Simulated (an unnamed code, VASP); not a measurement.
# Two plane-wave programs on P

```
P
1.0
     1.63383   -5.06818    0.00000
     1.63383    5.06818    0.00000
     0.00000    0.00000    4.26013
P
4
Direct
  0.10528 0.89472 0.92713
  0.60528 0.39472 0.57287
  0.89472 0.10528 0.07287
  0.39472 0.60528 0.42713
```

Change from the starting cell: strain -0.015 along x and y, +0.015 along z, atoms carried along.

Alike in both runs: task single point; functional PBEsol; k mesh 16 × 16 × 12; occupations gaussian, width 0.15 eV; no spin polarisation.

|  | VASP | unnamed code |
| --- | --- | --- |
| version | VASP 6.6.1 | unnamed code |
| potentials or method | VASP PAW PBE potentials, release 64 (P) | scalar-relativistic, plane waves, PAW |
| plane-wave cutoff (eV) | 520 | 420 |
| valence electrons in the cell | 20 | 20 |

VASP gave:

```
gap on the k mesh at the Fermi level (eV)                     : none
pressure (GPa)                                                : 1.5
traceless stress, the component that is largest in VASP (GPa) : -2.11
rms of the force components (eV/Å)                            : 0.166
```

Q: Estimate the unnamed code's values.

A: gap on the k mesh at the Fermi level (eV): none; pressure (GPa): 1.6; traceless stress, the component that is largest in VASP (GPa): -2.12; rms of the force components (eV/Å): 0.168.

VASP's potentials were made for PBE, not for PBEsol. Atom by atom the forces differ by 0.019 eV/Å (rms over components). A gap of «none» marks a metal or a gap that the smearing closes.

How long it took:

|  | VASP | unnamed code |
| --- | --- | --- |
| wall time | not given | 6.3 s |
| run on | 1 core | 2 threads |
| processor | Intel Xeon 6975P-C (Granite Rapids) | AMD EPYC 9R45 (Zen 5) |
| launch command | `mpirun -np 1 vasp_std > vasp.out` | `dft run input.yaml --threads 2 --pin off --max-ram 5120MiB --backend cpu --events-out ev --progress --plain --runs-dir out` |

Each time is that of a single run on a host shared with other jobs, which can slow it. A time includes anything else that the run computed. The unnamed code was a development build. These times show the scale of the cost.
